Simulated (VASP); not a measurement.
# GaPbF3 (Pm-3m) in VASP: a series of runs

GaPbF3 is run at these levels: revPBE, PBE; tasks: single point.

All numbers are computed with VASP 6.6.1; they aren't measurements. Logs are shortened: lines on timing, memory, paths and dates and some standing lists are left out, and cuts for length are marked.

## Step 1: The cell of the first run

Symmetry: Pm-3m, No. 221, cubic system. The conventional cell has a = 4.299 Å, b = 4.299 Å, c = 4.299 Å, α = 90.00°, β = 90.00°, γ = 90.00°. Within 4.0 Å of Ga (site symmetry m-3m) lie 12 F at 3.04 Å and 8 Pb at 3.72 Å. Within 2.8 Å of F (site symmetry 4/mmm) lie 2 Pb at 2.15 Å. Pb (site symmetry m-3m) has 6 F at 2.15 Å within 2.8 Å.

## Step 2: Single point, revPBE

INCAR

```
  PREC = Accurate
  ENCUT = 600
  EDIFF = 1E-6
  ISMEAR = 0
  SIGMA = 0.1929
  LREAL = F
  LASPH = T
  NELM = 120
  ALGO = Normal
  ISIF = 2
  LWAVE = F
  LCHARG = F
  GGA = RE
  NBANDS = 32
  GGA_COMPAT = F
```

KPOINTS

```
regular mesh
0
Gamma
  4 4 4
```

POSCAR

```
GaPbF3
1.0
    4.2985700000      0.0000000000      0.0000000000
    0.0000000000      4.2985700000      0.0000000000
    0.0000000000      0.0000000000      4.2985700000
Ga F Pb
1 3 1
Direct
    0.5000000000      0.5000000000      0.5000000000
    0.5000000000      0.0000000000      0.0000000000
    0.0000000000      0.5000000000      0.0000000000
    0.0000000000      0.0000000000      0.5000000000
    0.0000000000      0.0000000000      0.0000000000
```

Potentials or basis: VASP PAW PBE potentials, release 64 (Ga_d, F, Pb_d).

Run with:

```sh
cat potpaw_PBE.64/Ga_d/POTCAR potpaw_PBE.64/F/POTCAR potpaw_PBE.64/Pb_d/POTCAR > POTCAR
mpirun -np 1 vasp_std > vasp.out
```

OUTCAR:

```text
PREC = Accurate
   ENCUT = 600
   EDIFF = 1E-6
   ISMEAR = 0
   LREAL = F
   LASPH = T
   NELM = 120
   ISIF = 2
   GGA = RE

 ion  position               nearest neighbor table
   1  0.500  0.500  0.500-
   2  0.500  0.000  0.000-   5 2.15   5 2.15
   3  0.000  0.500  0.000-   5 2.15   5 2.15
   4  0.000  0.000  0.500-   5 2.15   5 2.15
   5  0.000  0.000  0.000-   2 2.15   3 2.15   4 2.15   4 2.15   3 2.15   2 2.15

  LATTYP: Found a simple cubic cell.
 ALAT       =     4.2985700000

  Lattice vectors:

 A1 = (   4.2985700000,   0.0000000000,   0.0000000000)
 A2 = (   0.0000000000,   4.2985700000,   0.0000000000)
 A3 = (   0.0000000000,   0.0000000000,   4.2985700000)

Analysis of symmetry for initial positions (statically):
=====================================================================
 Subroutine PRICEL returns:
 Original cell was already a primitive cell.

 Routine SETGRP: Setting up the symmetry group for a
 simple cubic supercell.

 Subroutine GETGRP returns: Found 48 space group operations
 (whereof 48 operations were pure point group operations)
 out of a pool of 48 trial point group operations.

The static configuration has the point symmetry O_h .

Analysis of symmetry for dynamics (positions and initial velocities):
=====================================================================
 Subroutine PRICEL returns:
 Original cell was already a primitive cell.

 Routine SETGRP: Setting up the symmetry group for a
 simple cubic supercell.

 Subroutine GETGRP returns: Found 48 space group operations
 (whereof 48 operations were pure point group operations)
 out of a pool of 48 trial point group operations.

The dynamic configuration has the point symmetry O_h .

 Subroutine INISYM returns: Found 48 space group operations
 (whereof 48 operations are pure point group operations),
 and found     1 'primitive' translations

----------------------------------------------------------------------------------------

                                     Primitive cell

  volume of cell :      79.4277

  direct lattice vectors                    reciprocal lattice vectors
     4.298570000  0.000000000  0.000000000     0.232635504  0.000000000  0.000000000
     0.000000000  4.298570000  0.000000000     0.000000000  0.232635504  0.000000000
     0.000000000  0.000000000  4.298570000     0.000000000  0.000000000  0.232635504

  length of vectors
     4.298570000  4.298570000  4.298570000     0.232635504  0.232635504  0.232635504

  position of ions in fractional coordinates (direct lattice)
     0.500000000  0.500000000  0.500000000
     0.500000000  0.000000000  0.000000000
     0.000000000  0.500000000  0.000000000
     0.000000000  0.000000000  0.500000000
     0.000000000  0.000000000  0.000000000

  ion indices of the primitive-cell ions
   primitive index   ion index
                 1           1
                 2           2
                 3           3
                 4           4
                 5           5

----------------------------------------------------------------------------------------

 KPOINTS: regular mesh

Automatic generation of k-mesh.
 Grid dimensions read from file:
 generate k-points for:    4    4    4

 Generating k-lattice:

  Cartesian coordinates                     Fractional coordinates (reciprocal lattice)
     0.058158876  0.000000000  0.000000000     0.250000000  0.000000000  0.000000000
     0.000000000  0.058158876  0.000000000     0.000000000  0.250000000  0.000000000
     0.000000000  0.000000000  0.058158876     0.000000000  0.000000000  0.250000000

  Length of vectors
     0.058158876  0.058158876  0.058158876

  Shift w.r.t. Gamma in fractional coordinates (k-lattice)
     0.000000000  0.000000000  0.000000000

 Subroutine IBZKPT returns following result:
 ===========================================

 Found     10 irreducible k-points:

 Following reciprocal coordinates:
            Coordinates               Weight
  0.000000  0.000000  0.000000      1.000000
  0.250000  0.000000  0.000000      6.000000
  0.500000  0.000000  0.000000      3.000000
  0.250000  0.250000  0.000000     12.000000
  0.500000  0.250000  0.000000     12.000000
  0.500000  0.500000  0.000000      3.000000
  0.250000  0.250000  0.250000      8.000000
  0.500000  0.250000  0.250000     12.000000
  0.500000  0.500000  0.250000      6.000000
  0.500000  0.500000  0.500000      1.000000
   k-points           NKPTS =     10   k-points in BZ     NKDIM =     10   number of bands    NBANDS=     32
   number of dos      NEDOS =    301   number of ions     NIONS =      5
   total plane-waves  NPLWV =  46656
   dimension x,y,z NGX =    36 NGY =   36 NGZ =   36
   dimension x,y,z NGXF=    72 NGYF=   72 NGZF=   72
   ions per type =               1   3   1
   NGX,Y,Z   is equivalent  to a cutoff of  13.92, 13.92, 13.92 a.u.
   NGXF,Y,Z  is equivalent  to a cutoff of  27.85, 27.85, 27.85 a.u.
 SYSTEM =  unknown system
   PREC   = accura    normal or accurate (medium, high low for compatibility)
   ISTART =      0    job   : 0-new  1-cont  2-samecut
   ICHARG =      2    charge: 1-file 2-atom 10-const
   ISPIN  =      1    spin polarized calculation?
   LNONCOLLINEAR =      F non collinear calculations
   LSORBIT =      F    spin-orbit coupling
   LASPH  =      T    aspherical Exc in radial PAW
   ENCUT  =  600.0 eV  44.10 Ry    6.64 a.u.   8.59  8.59  8.59*2*pi/ulx,y,z
   NELM   =    120;   NELMIN=  2; NELMDL= -5     # of ELM steps
   EDIFF  = 0.1E-05   stopping-criterion for ELM
   LREAL  =      F    real-space projection
   EDIFFG = 0.1E-04   stopping-criterion for IOM
   NSW    =      0    number of steps for IOM
   IBRION =     -1    ionic relax: 0-MD 1-quasi-New 2-CG
   NFREE  =      0    steps in history (QN), initial steepest desc. (CG)
   ISIF   =      2    stress and relaxation
   ISYM   =      2    0-nonsym 1-usesym 2-fastsym
   POTIM  = 0.5000    time-step for ionic-motion
   TEBEG  =    0.0;   TEEND  =   0.0 temperature during run
   PSTRESS=    0.0 pullay stress
   NELECT =      48.0000    total number of electrons
   NUPDOWN=      -1.0000    fix difference up-down
   EMIN   =  10.00;   EMAX   =-10.00  energy-range for DOS
   EFERMI =   0.00;   METHOD = LEGACY
   ISMEAR =     0;   SIGMA  =   0.19  broadening in eV -4-tet -1-fermi 0-gaus
   EFERMI_NEDOS =   21; number of points for ismear=-14 and -15
   IALGO  =     38    algorithm
   IMIX   =      4    mixing-type and parameters
     AMIX     =   0.40;   BMIX     =  1.00
     AMIX_MAG =   1.60;   BMIX_MAG =  1.00
  volume/ion in A,a.u.               =      15.89       107.20
  Fermi-wavevector in a.u.,A,eV,Ry     =   1.384091  2.615552 26.064780  1.915707
  Thomas-Fermi vector in A             =   2.508628
   LORBIT       =      0    0 simple, 1 ext, 2 COOP (PROOUT), +10 PAW based schemes
   GGA     = RE    functional components
   LHFCALC =     F    Hartree Fock is set to
   AEXX    =    0.0000 exact exchange contribution
   IVDW    =     0    specifies the selected vdW correction
   LEPSILON=     F    determine dielectric tensor
   LRPA    =     F    only Hartree local field effects (RPA)
 non-spin polarized calculation
 Gauss-broadening in eV      SIGMA  =   0.19
  energy-cutoff  :      600.00
  volume of cell :       79.43
 maximum number of plane-waves:      2680
 NGX is ok and might be reduce to    36

 number of electron      48.0000015 magnetization

 Free energy of the ion-electron system (eV)
  ---------------------------------------------------
  ext. energy  EPLUGINS =         0.00000000
  ---------------------------------------------------
  free energy    TOTEN  =       -17.30829946 eV

  energy without entropy =      -17.29261725  energy(sigma->0) =      -17.30045835

 E-fermi :   6.1916     XC(G=0):  -9.6781

 val. band max:        6.0424519994   @ k =   0.5000   0.5000   0.2500
 cond. band min:       6.2728660589   @ k =   0.5000   0.5000   0.0000
 fundamental gap:      0.2304140595
 Fermi energy:         6.1916331821

 k-point     1 :       0.0000    0.0000    0.0000
  band No.  band energies     occupation
      1     -19.9482      2.00000
      2     -19.6149      2.00000
      3     -19.6149      2.00000
      4     -11.0890      2.00000
      5     -11.0890      2.00000
      6     -11.0890      2.00000
[... 24 lines left out ...]
     31      14.4770      0.00000
     32      14.4770      0.00000

 k-point     2 :       0.2500    0.0000    0.0000
  band No.  band energies     occupation
      1     -19.8802      2.00000
      2     -19.6131      2.00000
      3     -19.5556      2.00000
      4     -11.1100      2.00000
      5     -11.1100      2.00000
      6     -11.0856      2.00000
[... 24 lines left out ...]
     31      13.0624      0.00000
     32      14.0341      0.00000

 k-point     3 :       0.5000    0.0000    0.0000
  band No.  band energies     occupation
      1     -19.8311      2.00000
      2     -19.6113      2.00000
      3     -19.4689      2.00000
      4     -11.3424      2.00000
      5     -11.1311      2.00000
      6     -11.1311      2.00000
[... 24 lines left out ...]
     31      13.1238      0.00000
     32      16.4939      0.00000

 k-point     4 :       0.2500    0.2500    0.0000
  band No.  band energies     occupation
      1     -19.8062      2.00000
      2     -19.5718      2.00000
      3     -19.5411      2.00000
      4     -11.1354      2.00000
      5     -11.1146      2.00000
      6     -11.1072      2.00000
[... 24 lines left out ...]
     31      13.6612      0.00000
     32      14.9697      0.00000

 k-point     5 :       0.5000    0.2500    0.0000
  band No.  band energies     occupation
      1     -19.7581      2.00000
      2     -19.5572      2.00000
      3     -19.4656      2.00000
      4     -11.4326      2.00000
      5     -11.1608      2.00000
      6     -11.1357      2.00000
[... 24 lines left out ...]
     31      14.2077      0.00000
     32      16.0835      0.00000

 k-point     6 :       0.5000    0.5000    0.0000
  band No.  band energies     occupation
      1     -19.7179      2.00000
      2     -19.4624      2.00000
      3     -19.4624      2.00000
      4     -11.6301      2.00000
      5     -11.1899      2.00000
      6     -11.1403      2.00000
[... 24 lines left out ...]
     31      14.5513      0.00000
     32      15.0679      0.00000

 k-point     7 :       0.2500    0.2500    0.2500
  band No.  band energies     occupation
      1     -19.7110      2.00000
      2     -19.5390      2.00000
      3     -19.5390      2.00000
      4     -11.1362      2.00000
      5     -11.1362      2.00000
      6     -11.1361      2.00000
[... 24 lines left out ...]
     31      15.1547      0.00000
     32      15.1547      0.00000

 k-point     8 :       0.5000    0.2500    0.2500
  band No.  band energies     occupation
      1     -19.6509      2.00000
      2     -19.5368      2.00000
      3     -19.4628      2.00000
      4     -11.4711      2.00000
      5     -11.1642      2.00000
      6     -11.1579      2.00000
[... 24 lines left out ...]
     31      15.4596      0.00000
     32      15.6616      0.00000

 k-point     9 :       0.5000    0.5000    0.2500
  band No.  band energies     occupation
      1     -19.5919      2.00000
      2     -19.4599      2.00000
      3     -19.4599      2.00000
      4     -11.6295      2.00000
      5     -11.2869      2.00000
      6     -11.1864      2.00000
[... 24 lines left out ...]
     31      16.3311      0.00000
     32      16.7397      0.00000

 k-point    10 :       0.5000    0.5000    0.5000
  band No.  band energies     occupation
      1     -19.4575      2.00000
      2     -19.4575      2.00000
      3     -19.4575      2.00000
      4     -11.6289      2.00000
      5     -11.6289      2.00000
      6     -11.1829      2.00000
[... 24 lines left out ...]
     31      18.2989      0.00000
     32      18.2989      0.00000

------------------------ aborting loop because EDIFF is reached ----------------------------------------

  FORCE on cell =-STRESS in cart. coord.  units (eV):
  Direction    XX          YY          ZZ          XY          YZ          ZX
  --------------------------------------------------------------------------------------
  -------------------------------------------------------------------------------------
  Total       15.5549628     15.5549628     15.5549628      0.0000000     -0.0000000      0.0000000
  in kB      313.7672050    313.7672050    313.7672050      0.0000000     -0.0000000      0.0000000
  external PRESSURE =     313.7672050 kB  Pullay stress =       0.0000000 kB

 VOLUME and BASIS-vectors are now :
 -----------------------------------------------------------------------------
  energy-cutoff  :      600.00
  volume of cell :       79.43
      direct lattice vectors                 reciprocal lattice vectors
     4.298570000  0.000000000  0.000000000     0.232635504  0.000000000  0.000000000
     0.000000000  4.298570000  0.000000000     0.000000000  0.232635504  0.000000000
     0.000000000  0.000000000  4.298570000     0.000000000  0.000000000  0.232635504

 POSITION                                       TOTAL-FORCE (eV/Angst)
 -----------------------------------------------------------------------------------
      2.14928      2.14928      2.14928         0.000000      0.000000      0.000000
      2.14928      0.00000      0.00000         0.000000      0.000000      0.000000
      0.00000      2.14928      0.00000         0.000000      0.000000      0.000000
      0.00000      0.00000      2.14928         0.000000      0.000000      0.000000
      0.00000      0.00000      0.00000         0.000000      0.000000      0.000000
 -----------------------------------------------------------------------------------
    total drift:                                0.000000      0.000000     -0.000000

  FREE ENERGIE OF THE ION-ELECTRON SYSTEM (eV)
  ---------------------------------------------------
  free  energy   TOTEN  =       -17.3082994616 eV

  energy  without entropy=      -17.2926172464  energy(sigma->0) =      -17.30045835
```

Run time: 24 s. Hardware: 1 thread of Intel Xeon (Emerald Rapids), shared host; peak memory 0.22 GiB.

Results:

```yaml
Free_energy: -17.3083 eV
Pressure: 31.4 GPa
Band_gap_on_the_k_mesh: zero (bands 24 and 25 overlap by 0.78 eV)
```

Levels at points of the mesh, in eV from the Fermi level:
| k point | band 22 | band 23 | band 24 | band 25 | band 26 | band 27 |
| --- | --- | --- | --- | --- | --- | --- |
| (0.00, 0.00, 0.00) | -6.57 | -6.57 | -5.21 | 2.18 | 2.18 | 2.18 |
| (0.50, 0.00, 0.00) | -6.59 | -4.88 | -2.48 | 0.22 | 1.93 | 1.93 |
| (0.50, 0.50, 0.00) | -5.78 | -4.86 | -0.58 | 0.08 | 0.08 | 1.61 |
| (0.50, 0.50, 0.50) | -5.78 | -5.78 | 0.86 | 1.31 | 1.31 | 1.31 |

Caveat: the k points lie up to 0.37 Å⁻¹ apart, too coarse for converged energies and pressures of a metal; the PAW data sets were made with another functional, which shifts forces and pressure a little; spin-orbit coupling is left out, which moves the levels of the heavy elements.

## Step 3: Single point, PBE

INCAR

```
  PREC = Accurate
  ENCUT = 600
  EDIFF = 1E-6
  ISMEAR = 0
  SIGMA = 0.1929
  LREAL = False
  LASPH = True
  NELM = 120
  ALGO = Normal
  ISIF = 2
  LWAVE = False
  LCHARG = False
  GGA = PE
  NBANDS = 32
  GGA_COMPAT = False
```

KPOINTS is that of step 2.

POSCAR is that of step 2.

Potentials or basis: VASP PAW PBE potentials, release 64 (Ga_d, F, Pb_d).

Run with:

```sh
cat potpaw_PBE.64/Ga_d/POTCAR potpaw_PBE.64/F/POTCAR potpaw_PBE.64/Pb_d/POTCAR > POTCAR
mpirun -np 1 vasp_std > vasp.out
```

Wall time 62 s (1 thread of Intel Xeon 8481C, shared host); peak memory 0.22 GiB.

The run converged. Its results:

- Free energy: -18.8576 eV
- Pressure: 28.7 GPa
- Band gap on the k mesh: zero (bands 24 and 25 overlap by 0.80 eV)

Levels at points of the mesh, in eV from the Fermi level:
| k point | band 21 | band 22 | band 23 | band 24 | band 25 | band 26 | band 27 | band 28 |
| --- | --- | --- | --- | --- | --- | --- | --- | --- |
| (0.00, 0.00, 0.00) | -6.53 | -6.53 | -6.53 | -5.19 | 2.20 | 2.20 | 2.20 | 5.73 |
| (0.50, 0.00, 0.00) | -6.56 | -6.56 | -4.83 | -2.47 | 0.21 | 1.95 | 1.95 | 4.79 |
| (0.50, 0.50, 0.00) | -6.04 | -5.74 | -4.81 | -0.56 | 0.07 | 0.07 | 1.63 | 5.59 |
| (0.50, 0.50, 0.50) | -6.04 | -5.74 | -5.74 | 0.87 | 1.31 | 1.31 | 1.31 | 2.69 |

Caveat: the k points lie up to 0.37 Å⁻¹ apart, too coarse for converged energies and pressures of a metal; spin-orbit coupling is left out, which moves the levels of the heavy elements.

The gap in the log of VASP goes by the Fermi energy; the results here count the filled bands.